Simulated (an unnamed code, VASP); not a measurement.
**One calculation of WC, two programs**

INCAR

```
SYSTEM = WC
  ALGO = Normal
  EDIFF = 1E-8
  ENCUT = 1000
  GGA = PE
  GGA_COMPAT = .FALSE.
  ISIF = 2
  ISMEAR = -1
  LASPH = .TRUE.
  LCHARG = .FALSE.
  LEFG = .TRUE.
  LREAL = .FALSE.
  LWAVE = .FALSE.
  NBANDS = 16
  NELM = 120
  PREC = Accurate
  SIGMA = 0.05
```

Contents of KPOINTS:

```
k-points
0
G
  18 18 17
  0 0 0
```

The input POSCAR:

```
WC
1.0
    2.9005014360      0.0000000000      0.0000000000
   -1.4502507180      2.5119079273      0.0000000000
    0.0000000000      0.0000000000      2.8290000000
W C
1 1
Direct
    0.0000000000      0.0000000000      0.0000000000
    0.6666666667      0.3333333333      0.5000000000
```

Input for the unnamed code:

```yaml
crystal:
  lattice:
    - [2.900501436, 0.0, 0.0]
    - [-1.450250718, 2.5119079273, 0.0]
    - [0.0, 0.0, 2.829]
  atoms:
    - { symbol: W, position: [0.0, 0.0, 0.0] }
    - { symbol: C, position: [0.6666666667, 0.3333333333, 0.5] }
kpoints:
  mp_grid: { grid: [18, 18, 17] }
scf:
  occupations: { method: fermi_dirac, width: 0.05 }
hamiltonian:
  xc: pbe
  pseudopotentials: { kind: paw }
output:
  forces: true
  stress: true
  eigenvalues: true
  efg: { contact_densities: true }
```

Alike in both runs: task electric field gradients; functional PBE; k mesh 18 × 18 × 17; occupations fermi-dirac, width 0.05 eV; no spin polarisation.

```csv
,VASP,unnamed code
version,VASP 6.6.1,unnamed code
potentials or method,"VASP PAW PBE potentials, release 64 (W_sv, C_h)","PAW with the unnamed code's default frozen-core files, scalar-relativistic"
plane-wave cutoff (eV),1000,420
valence electrons in the cell,18,18
```

|  | VASP | unnamed code | unnamed code less VASP |
| --- | --- | --- | --- |
| size of Vzz on the site where it differs most (V/Å²) | 143.0 | 138.8 | -4.19 |

With one functional, cell and mesh, what is left measures potentials, basis and numerics.

Spin-orbit coupling is off throughout.

How long it took:

- unnamed code: 7.7 s of wall time on 1 thread of an Arm Neoverse V2, started by `dft run input.yaml --threads 1 --pin off --max-ram 2048MiB --backend cpu --events-out ev --progress --plain --runs-dir out`.

Each run was timed once on a host shared with other jobs, which can slow it. A run may also have computed things that aren't shown. The unnamed code was a development build.
